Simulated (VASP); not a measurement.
# WS2 in VASP: further runs, part 2 of 2

VASP 6.6.1. The steps go on from the part before.

**3. Single point, PBE**

This run uses another cell than the first one.

File INCAR:

```
SYSTEM = WS2
ALGO     = Normal         ! electronic algorithm
DIPOL    = 0.5 0.5 0.292
EDIFF    = 1E-6           ! SCF threshold, eV
ENCUT    = 400            ! plane-wave cutoff, eV
GGA      = PE             ! functional
GGA_COMPAT= .FALSE.      
IDIPOL   = 3            
ISIF     = 2              ! what is computed and relaxed
ISMEAR   = -1             ! smearing method
LASPH    = .TRUE.         ! aspherical terms in the spheres
LCHARG   = .FALSE.        ! write CHGCAR
LDIPOL   = .TRUE.       
LREAL    = .FALSE.        ! projectors in reciprocal space
LWAVE    = .FALSE.        ! write WAVECAR
NBANDS   = 20             ! bands
NELM     = 120            ! most SCF steps
NELMDL   = -8           
PREC     = Accurate       ! precision mode
SIGMA    = 0.02           ! smearing width, eV
```

File KPOINTS:

```
k-points
0
G
  12 12 1
  0 0 0
```

File POSCAR:

```
WS2
1.0
    3.1874576040      0.0000000000      0.0000000000
   -1.5937288020      2.7604192586      0.0000000000
    0.0000000000      0.0000000000     30.8325707176
W S
1 2
Direct
    0.3333333333      0.6666666667      0.2918991116
    0.6666666667      0.3333333333      0.3428561048
    0.6666666667      0.3333333333      0.2409421184
```

Potentials or basis: VASP PAW PBE potentials, release 64 (W_sv, S).

Run with:

```bash
$ cat potpaw_PBE.64/W_sv/POTCAR potpaw_PBE.64/S/POTCAR > POTCAR
$ mpirun -np 1 vasp_std > vasp.out
```

OUTCAR:

```text
SYSTEM = WS2
   EDIFF = 1E-6
   ENCUT = 400
   GGA = PE
   ISIF = 2
   ISMEAR = -1
   LASPH = .TRUE.
   LREAL = .FALSE.
   NELM = 120
   NELMDL = -8
   PREC = Accurate

 ion  position               nearest neighbor table
   1  0.333  0.667  0.292-   2 2.42   3 2.42   2 2.42   3 2.42   2 2.42   3 2.42
   2  0.667  0.333  0.343-   1 2.42   1 2.42   1 2.42
   3  0.667  0.333  0.241-   1 2.42   1 2.42   1 2.42

  LATTYP: Found a hexagonal cell.
 ALAT       =     3.1874576040
 C/A-ratio  =     9.6730920213

  Lattice vectors:

 A1 = (   3.1874576040,   0.0000000000,   0.0000000000)
 A2 = (  -1.5937288020,   2.7604192586,   0.0000000000)
 A3 = (   0.0000000000,   0.0000000000,  30.8325707176)

Analysis of symmetry for initial positions (statically):
=====================================================================
 Subroutine PRICEL returns:
 Original cell was already a primitive cell.

 Routine SETGRP: Setting up the symmetry group for a
 hexagonal supercell.

 Subroutine GETGRP returns: Found 12 space group operations
 (whereof  6 operations were pure point group operations)
 out of a pool of 24 trial point group operations.

The static configuration has the point symmetry C_3v.
 The point group associated with its full space group is D_3h.

Analysis of symmetry for dynamics (positions and initial velocities):
=====================================================================
 Subroutine PRICEL returns:
 Original cell was already a primitive cell.

 Routine SETGRP: Setting up the symmetry group for a
 hexagonal supercell.

 Subroutine GETGRP returns: Found 12 space group operations
 (whereof  6 operations were pure point group operations)
 out of a pool of 24 trial point group operations.

The dynamic configuration has the point symmetry C_3v.
 The point group associated with its full space group is D_3h.

 Subroutine INISYM returns: Found 12 space group operations
 (whereof  6 operations are pure point group operations),
 and found     1 'primitive' translations

----------------------------------------------------------------------------------------

                                     Primitive cell

  volume of cell :     271.2871

  direct lattice vectors                    reciprocal lattice vectors
     3.187457604  0.000000000  0.000000000     0.313729663  0.181131905  0.000000000
    -1.593728802  2.760419259  0.000000000     0.000000000  0.362263811  0.000000000
     0.000000000  0.000000000 30.832570718     0.000000000  0.000000000  0.032433235

  length of vectors
     3.187457604  3.187457604 30.832570718     0.362263811  0.362263811  0.032433235

  position of ions in fractional coordinates (direct lattice)
     0.333333333  0.666666667  0.291899112
     0.666666667  0.333333333  0.342856105
     0.666666667  0.333333333  0.240942118

  ion indices of the primitive-cell ions
   primitive index   ion index
                 1           1
                 2           2
                 3           3

----------------------------------------------------------------------------------------

 KPOINTS: k-points

Automatic generation of k-mesh.
[... 23 lines left out ...]
  0.000000  0.000000  0.000000      1.000000
  0.083333 -0.000000  0.000000      6.000000
  0.166667 -0.000000  0.000000      6.000000
  0.250000 -0.000000  0.000000      6.000000
  0.333333 -0.000000  0.000000      6.000000
  0.416667 -0.000000  0.000000      6.000000
[... 11 lines left out ...]
  0.333333  0.250000  0.000000     12.000000
  0.333333  0.333333  0.000000      2.000000
   k-points           NKPTS =     19   k-points in BZ     NKDIM =     19   number of bands    NBANDS=     20
   number of dos      NEDOS =    301   number of ions     NIONS =      3
   total plane-waves  NPLWV = 120960
   dimension x,y,z NGX =    24 NGY =   24 NGZ =  210
   dimension x,y,z NGXF=    48 NGYF=   48 NGZF=  420
   ions per type =               1   2
   NGX,Y,Z   is equivalent  to a cutoff of  12.52, 12.52, 11.32 a.u.
   NGXF,Y,Z  is equivalent  to a cutoff of  25.04, 25.04, 22.65 a.u.
 SYSTEM =  WS2
   PREC   = accura    normal or accurate (medium, high low for compatibility)
   ISTART =      0    job   : 0-new  1-cont  2-samecut
   ICHARG =      2    charge: 1-file 2-atom 10-const
   ISPIN  =      1    spin polarized calculation?
   LNONCOLLINEAR =      F non collinear calculations
   LSORBIT =      F    spin-orbit coupling
   LASPH  =      T    aspherical Exc in radial PAW
   ENCUT  =  400.0 eV  29.40 Ry    5.42 a.u.   5.20  5.20 50.28*2*pi/ulx,y,z
   NELM   =    120;   NELMIN=  2; NELMDL= -8     # of ELM steps
   EDIFF  = 0.1E-05   stopping-criterion for ELM
   LREAL  =      F    real-space projection
   EDIFFG = 0.1E-04   stopping-criterion for IOM
   NSW    =      0    number of steps for IOM
   IBRION =     -1    ionic relax: 0-MD 1-quasi-New 2-CG
   NFREE  =      0    steps in history (QN), initial steepest desc. (CG)
   ISIF   =      2    stress and relaxation
   ISYM   =      2    0-nonsym 1-usesym 2-fastsym
   POTIM  = 0.5000    time-step for ionic-motion
   TEBEG  =    0.0;   TEEND  =   0.0 temperature during run
   PSTRESS=    0.0 pullay stress
   NELECT =      26.0000    total number of electrons
   NUPDOWN=      -1.0000    fix difference up-down
   EMIN   =  10.00;   EMAX   =-10.00  energy-range for DOS
   EFERMI =   0.00;   METHOD = LEGACY
   ISMEAR =    -1;   SIGMA  =   0.02  broadening in eV -4-tet -1-fermi 0-gaus
   EFERMI_NEDOS =   21; number of points for ismear=-14 and -15
   IALGO  =     38    algorithm
   IMIX   =      4    mixing-type and parameters
     AMIX     =   0.40;   BMIX     =  1.00
     AMIX_MAG =   1.60;   BMIX_MAG =  1.00
  volume/ion in A,a.u.               =      90.43       610.25
  Fermi-wavevector in a.u.,A,eV,Ry     =   0.749186  1.415756  7.636670  0.561279
  Thomas-Fermi vector in A             =   1.845647
   LORBIT       =      0    0 simple, 1 ext, 2 COOP (PROOUT), +10 PAW based schemes
   GGA     = PE    functional components
   LHFCALC =     F    Hartree Fock is set to
   AEXX    =    0.0000 exact exchange contribution
   IVDW    =     0    specifies the selected vdW correction
   LEPSILON=     F    determine dielectric tensor
   LRPA    =     F    only Hartree local field effects (RPA)
 non-spin polarized calculation
  energy-cutoff  :      400.00
  volume of cell :      271.29
 maximum number of plane-waves:      4964
 NGX is ok and might be reduce to    24
   NGX = 11   NGY = 11   NGZ =101

 dipolmoment           0.000000      0.000000     -0.000004 electrons x Angstroem

 number of electron      25.9999996 magnetization

 dipolmoment           0.000000      0.000000      0.000006 electrons x Angstroem

 Free energy of the ion-electron system (eV)
  ---------------------------------------------------
  ext. energy  EPLUGINS =         0.00000000
  ---------------------------------------------------
  free energy    TOTEN  =       -23.67290290 eV

  energy without entropy =      -23.67290290  energy(sigma->0) =      -23.67290290

 E-fermi :  -2.5559     XC(G=0):  -2.5389

 val. band max:       -3.2269972175   @ k =   0.3333   0.3333   0.0000
 cond. band min:      -1.4144905234   @ k =   0.3333   0.3333   0.0000
 fundamental gap:      1.8125066941
 Fermi energy:        -2.5559292583

 k-point     1 :       0.0000    0.0000    0.0000
  band No.  band energies     occupation
      1     -77.2704      2.00000
      2     -41.4978      2.00000
      3     -41.3535      2.00000
      4     -41.3535      2.00000
      5     -17.9457      2.00000
      6     -16.3314      2.00000
[... 426 lines left out ...]
     19       3.8474      0.00000
     20       6.0950      0.00000

------------------------ aborting loop because EDIFF is reached ----------------------------------------

 vacuum level on the upper side and lower side of the slab       (xc-potential included)        -0.007        -0.007

  FORCE on cell =-STRESS in cart. coord.  units (eV):
  Direction    XX          YY          ZZ          XY          YZ          ZX
  --------------------------------------------------------------------------------------
  -------------------------------------------------------------------------------------
  Total       -0.0092098     -0.0092098     -0.0117997      0.0000000      0.0000000      0.0000000
  in kB       -0.0543916     -0.0543916     -0.0696871      0.0000000      0.0000000      0.0000000
  external PRESSURE =      -0.0594901 kB  Pullay stress =       0.0000000 kB

 VOLUME and BASIS-vectors are now :
 -----------------------------------------------------------------------------
  energy-cutoff  :      400.00
  volume of cell :      271.29
      direct lattice vectors                 reciprocal lattice vectors
     3.187457604  0.000000000  0.000000000     0.313729663  0.181131905  0.000000000
    -1.593728802  2.760419259  0.000000000     0.000000000  0.362263811  0.000000000
     0.000000000  0.000000000 30.832570718     0.000000000  0.000000000  0.032433235

 POSITION                                       TOTAL-FORCE (eV/Angst)
 -----------------------------------------------------------------------------------
     -0.00000      1.84028      9.00000        -0.000000      0.000000     -0.000000
      1.59373      0.92014     10.57114         0.000000      0.000000      0.004395
      1.59373      0.92014      7.42886         0.000000      0.000000     -0.004395
 -----------------------------------------------------------------------------------
    total drift:                               -0.000000      0.000000      0.000025

  FREE ENERGIE OF THE ION-ELECTRON SYSTEM (eV)
  ---------------------------------------------------
  free  energy   TOTEN  =       -23.6729029025 eV

  energy  without entropy=      -23.6729029025  energy(sigma->0) =      -23.67290290

 vacuum level on the upper side and lower side of the slab         2.453         2.453
```

Wall time 3.6 min (1 thread of Intel Xeon 8259CL, shared host); peak memory 0.35 GiB.

What came out:

* Free energy: -23.6729 eV
* Largest force: 0.004 eV/Å
* Band gap on the k mesh: 1.81 eV

Forces on the atoms (eV/Å):
```
W    0.000  0.000  0.000
S    0.000  0.000  0.004
S    0.000  0.000 -0.004
```

Caveat: spin-orbit coupling is left out, which moves the levels of the heavy elements.

**4. Single point, r2SCAN**

File POSCAR:

```
WS2
1.0
    3.1803126901      0.0000000000      0.0000000000
   -1.5901563450      2.7542315816      0.0000000000
    0.0000000000      0.0000000000     30.8325707176
W S
1 2
Direct
    0.3333333333      0.6666666667      0.2918991116
    0.6666666667      0.3333333333      0.3424814047
    0.6666666667      0.3333333333      0.2413168185
```

File INCAR.step1:

```
SYSTEM = WS2
ALGO = Normal
DIPOL = 0.5 0.5 0.292
EDIFF = 1E-5
ENCUT = 440
GGA = PE
GGA_COMPAT = .FALSE.
IDIPOL = 3
ISMEAR = -1
LASPH = .TRUE.
LCHARG = .FALSE.
LDIPOL = .TRUE.
LREAL = .FALSE.
LWAVE = .TRUE.
NBANDS = 20
NELM = 120
NELMDL = -8
PREC = Accurate
SIGMA = 0.02
```

File INCAR.step2:

```
SYSTEM = WS2
ALGO = Normal
DIPOL = 0.5 0.5 0.292
EDIFF = 1E-6
ENCUT = 440
GGA_COMPAT = .FALSE.
IDIPOL = 3
ISIF = 2
ISMEAR = -1
ISTART = 1
LASPH = .TRUE.
LCHARG = .TRUE.
LDIPOL = .TRUE.
LELF = .TRUE.
LMIXTAU = .TRUE.
LREAL = .FALSE.
LVACPOTAV = .TRUE.
LVHAR = .TRUE.
LWAVE = .FALSE.
METAGGA = R2SCAN
NBANDS = 20
NELM = 120
PREC = Accurate
SIGMA = 0.02
```

KPOINTS is that of step 3.

Run with:

```bash
$ cat potpaw_PBE.64/W_sv/POTCAR potpaw_PBE.64/S/POTCAR > POTCAR
$ cp INCAR.step1 INCAR
$ mpirun -np 1 vasp_std > vasp.out
$ cp INCAR.step2 INCAR
$ mpirun -np 1 vasp_std > vasp.out
```

Wall time 20 min (1 thread of Intel Xeon 8259CL, shared host); peak memory 0.42 GiB.

The run converged. Its results:

```yaml
Free_energy: -70.0401 eV
Largest_force: 0.018 eV/Å
Band_gap_on_the_k_mesh: 1.92 eV (least direct gap 1.93 eV)
Ionisation_potential_of_the_upper_face: 5.89 eV
```

Forces on the atoms (eV/Å):
```
W    0.000  0.000  0.000
S    0.000  0.000  0.018
S    0.000  0.000 -0.018
```

Levels at points of the mesh, in eV from the valence-band top:
| k point | band 10 | band 11 | band 12 | band 13 | band 14 | band 15 | band 16 | band 17 |
| --- | --- | --- | --- | --- | --- | --- | --- | --- |
| (0.00, 0.00, 0.00) | -2.23 | -1.77 | -1.77 | 0.00 | 3.08 | 3.08 | 3.24 | 3.24 |
| (0.50, 0.00, 0.00) | -3.63 | -2.27 | -1.43 | -0.98 | 3.01 | 3.48 | 4.42 | 5.01 |

Caveat: the PAW data sets were made with another functional, which shifts forces and pressure a little; spin-orbit coupling is left out, which moves the levels of the heavy elements.

**5. Summary**

| level | potentials or basis | cell | cutoff (eV) | smearing | gap on the mesh (eV) | largest force (eV/Å) |
| --- | --- | --- | --- | --- | --- | --- |
| LDA | VASP PAW LDA potentials, release 64 (W_sv, S) | a = 3.180, b = 3.180, c = 30.833 Å, angles 90.0, 90.0, 120.0°, 3 atoms | 400 | gaussian 0.01 eV | 1.80 | 0.34 |
| PBE | VASP PAW PBE potentials, release 64 (W_sv, S) | a = 3.187, b = 3.187, c = 30.833 Å, angles 90.0, 90.0, 120.0°, 3 atoms | 400 | fermi-dirac 0.02 eV | 1.81 | - |
| r2SCAN | VASP PAW PBE potentials, release 64 (W_sv, S) | a = 3.180, b = 3.180, c = 30.833 Å, angles 90.0, 90.0, 120.0°, 3 atoms | 440 | fermi-dirac 0.02 eV | 1.92 | 0.02 |

Alike in all rows: task single point; no spin polarisation; k mesh 12 × 12 × 1.

Caveats: spin-orbit coupling is left out, which moves the levels of the heavy elements; the PAW data sets were made with another functional, which shifts forces and pressure a little (at least some runs).

Absolute energies hang on the potentials; compare differences alone.
